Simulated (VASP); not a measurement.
# ZrC3 (Fm-3m) in VASP: a series of runs, part 2 of 2

VASP 6.6.1.

### 5 Single point, PBE

This run uses another cell than the first one, of 10.25 Å³/atom.

The input, INCAR:

```
SYSTEM = ZrC3
PREC     = Accurate       ! precision mode
ENCUT    = 600            ! plane-wave cutoff, eV
EDIFF    = 1E-6           ! SCF threshold, eV
ISMEAR   = 0              ! smearing method
SIGMA    = 0.1            ! smearing width, eV
LREAL    = .FALSE.        ! projectors in reciprocal space
LASPH    = .TRUE.         ! aspherical terms in the spheres
NELM     = 120            ! most SCF steps
ALGO     = Normal         ! electronic algorithm
ISIF     = 2              ! what is computed and relaxed
LWAVE    = .FALSE.        ! write WAVECAR
LCHARG   = .TRUE.         ! write CHGCAR
GGA      = PE             ! functional
LELF     = .TRUE.         ! ELF
LVHAR    = .TRUE.       
NBANDS   = 20             ! bands
GGA_COMPAT= .FALSE.
```

The input, KPOINTS:

```
Automatic mesh
0
G
  14 14 14
  0 0 0
```

The input, POSCAR:

```
ZrC3
1.0
    0.0000000000      2.7368557596      2.7368557596
    2.7368557596      0.0000000000      2.7368557596
    2.7368557596      2.7368557596      0.0000000000
Zr C
1 3
Direct
    0.0000000000      0.0000000000      0.0000000000
    0.5000000000      0.5000000000      0.5000000000
    0.2500000000      0.2500000000      0.2500000000
    0.7500000000      0.7500000000      0.7500000000
```

Potentials or basis: VASP PAW PBE potentials, release 64 (Zr_sv, C).

Command:

```sh
cat potpaw_PBE.64/Zr_sv/POTCAR potpaw_PBE.64/C/POTCAR > POTCAR
mpirun -np 1 vasp_std > vasp.out
```

OUTCAR:

```text
SYSTEM = ZrC3
   PREC = Accurate
   ENCUT = 600
   EDIFF = 1E-6
   ISMEAR = 0
   LREAL = .FALSE.
   LASPH = .TRUE.
   NELM = 120
   ISIF = 2
   GGA = PE

 ion  position               nearest neighbor table
   1  0.000  0.000  0.000-   4 2.37   4 2.37   4 2.37   3 2.37   4 2.37   3 2.37   3 2.37   3 2.37
                             2 2.74   2 2.74   2 2.74   2 2.74   2 2.74   2 2.74
   2  0.500  0.500  0.500-   1 2.74   1 2.74   1 2.74   1 2.74   1 2.74   1 2.74
   3  0.250  0.250  0.250-   1 2.37   1 2.37   1 2.37   1 2.37
   4  0.750  0.750  0.750-   1 2.37   1 2.37   1 2.37   1 2.37

  LATTYP: Found a face centered cubic cell.
 ALAT       =     5.4737115192

  Lattice vectors:

 A1 = (   0.0000000000,   2.7368557596,   2.7368557596)
 A2 = (   2.7368557596,   0.0000000000,   2.7368557596)
 A3 = (   2.7368557596,   2.7368557596,   0.0000000000)

Analysis of symmetry for initial positions (statically):
=====================================================================
 Subroutine PRICEL returns:
 Original cell was already a primitive cell.

 Routine SETGRP: Setting up the symmetry group for a
 face centered cubic supercell.

 Subroutine GETGRP returns: Found 48 space group operations
 (whereof 48 operations were pure point group operations)
 out of a pool of 48 trial point group operations.

The static configuration has the point symmetry O_h .

Analysis of symmetry for dynamics (positions and initial velocities):
=====================================================================
 Subroutine PRICEL returns:
 Original cell was already a primitive cell.

 Routine SETGRP: Setting up the symmetry group for a
 face centered cubic supercell.

 Subroutine GETGRP returns: Found 48 space group operations
 (whereof 48 operations were pure point group operations)
 out of a pool of 48 trial point group operations.

The dynamic configuration has the point symmetry O_h .

 Subroutine INISYM returns: Found 48 space group operations
 (whereof 48 operations are pure point group operations),
 and found     1 'primitive' translations

[... 119 lines left out ...]
  volume/ion in A,a.u.               =      10.25        69.17
  Fermi-wavevector in a.u.,A,eV,Ry     =   1.369462  2.587908 25.516724  1.875426
  Thomas-Fermi vector in A             =   2.495335
   LORBIT       =      0    0 simple, 1 ext, 2 COOP (PROOUT), +10 PAW based schemes
   GGA     = PE    functional components
   LHFCALC =     F    Hartree Fock is set to
   AEXX    =    0.0000 exact exchange contribution
   IVDW    =     0    specifies the selected vdW correction
   LEPSILON=     F    determine dielectric tensor
   LRPA    =     F    only Hartree local field effects (RPA)
 non-spin polarized calculation
 Gauss-broadening in eV      SIGMA  =   0.10
  energy-cutoff  :      600.00
  volume of cell :       41.00
 maximum number of plane-waves:      1387
   NGX = 15   NGY = 15   NGZ = 15

 number of electron      24.0000000 magnetization

 Free energy of the ion-electron system (eV)
  ---------------------------------------------------
  ext. energy  EPLUGINS =         0.00000000
  ---------------------------------------------------
  free energy    TOTEN  =       -27.40737137 eV

  energy without entropy =      -27.39984754  energy(sigma->0) =      -27.40360945

 E-fermi :   8.7326     XC(G=0): -12.3102

 val. band max:        8.7289454786   @ k =   0.4286   0.1429   0.0714
 cond. band min:       8.7361532466   @ k =   0.4286   0.2143   0.0000
 fundamental gap:      0.0072077680
 Fermi energy:         8.7326094255

 k-point     1 :       0.0000    0.0000    0.0000
  band No.  band energies     occupation
      1     -39.8251      2.00000
      2     -17.8444      2.00000
      3     -17.8444      2.00000
      4     -17.8444      2.00000
      5      -5.6880      2.00000
      6       1.7610      2.00000
[... 541 lines left out ...]
     19      16.7456      0.00000
     20      16.8378      0.00000

 [... further k-points ...]

------------------------ aborting loop because EDIFF is reached ----------------------------------------

  FORCE on cell =-STRESS in cart. coord.  units (eV):
  Direction    XX          YY          ZZ          XY          YZ          ZX
  --------------------------------------------------------------------------------------
  -------------------------------------------------------------------------------------
  Total        0.0211373      0.0211373      0.0211373      0.0000000      0.0000000      0.0000000
  in kB        0.8259877      0.8259877      0.8259877      0.0000000      0.0000000      0.0000000
  external PRESSURE =       0.8259877 kB  Pullay stress =       0.0000000 kB

 VOLUME and BASIS-vectors are now :
 -----------------------------------------------------------------------------
  energy-cutoff  :      600.00
  volume of cell :       41.00
      direct lattice vectors                 reciprocal lattice vectors
     0.000000000  2.736855760  2.736855760    -0.182691396  0.182691396  0.182691396
     2.736855760  0.000000000  2.736855760     0.182691396 -0.182691396  0.182691396
     2.736855760  2.736855760  0.000000000     0.182691396  0.182691396 -0.182691396

 POSITION                                       TOTAL-FORCE (eV/Angst)
 -----------------------------------------------------------------------------------
      0.00000      0.00000      0.00000         0.000000      0.000000      0.000000
      2.73686      2.73686      2.73686         0.000000      0.000000      0.000000
      1.36843      1.36843      1.36843        -0.000000     -0.000000     -0.000000
      4.10528      4.10528      4.10528         0.000000      0.000000      0.000000
 -----------------------------------------------------------------------------------
    total drift:                                0.000000     -0.000000      0.000000

  FREE ENERGIE OF THE ION-ELECTRON SYSTEM (eV)
  ---------------------------------------------------
  free  energy   TOTEN  =       -27.4073713660 eV

  energy  without entropy=      -27.3998475371  energy(sigma->0) =      -27.40360945
```

Wall time 2 min (1 thread of Intel Xeon 8259CL, shared host); peak memory 0.24 GiB.

What came out:

* Free energy: -27.4074 eV
* Pressure: 0.1 GPa
* Band gap on the k mesh: zero (bands 12 and 13 overlap by 2.83 eV)

### 6 Summary

| task | cell | k mesh | gap on the mesh (eV) | pressure (GPa) |
| --- | --- | --- | --- | --- |
| single point | a = 3.867 Å, angles 60.0°, 4 atoms | 6 × 6 × 6 | none | -0.1 |
| single point | a = 3.978 Å, angles 60.0°, 4 atoms | 6 × 6 × 6 | none | -13.3 |
| relaxation of cell and atoms | relaxed from a = 3.978 Å, angles 60.0°, 4 atoms | 6 × 6 × 6 | none | 0.0 |
| single point | a = 3.870 Å, angles 60.0°, 4 atoms | 14 × 14 × 14 | none | 0.1 |

Alike in all rows: level PBE; potentials or basis VASP PAW PBE potentials, release 64 (Zr_sv, C); no spin polarisation; cutoff (eV) 600; smearing gaussian 0.1 eV.

Caveats: the cell stands under tension (at least some runs).

Total energies depend on the potentials used, so only differences within one code and one set of settings carry meaning.
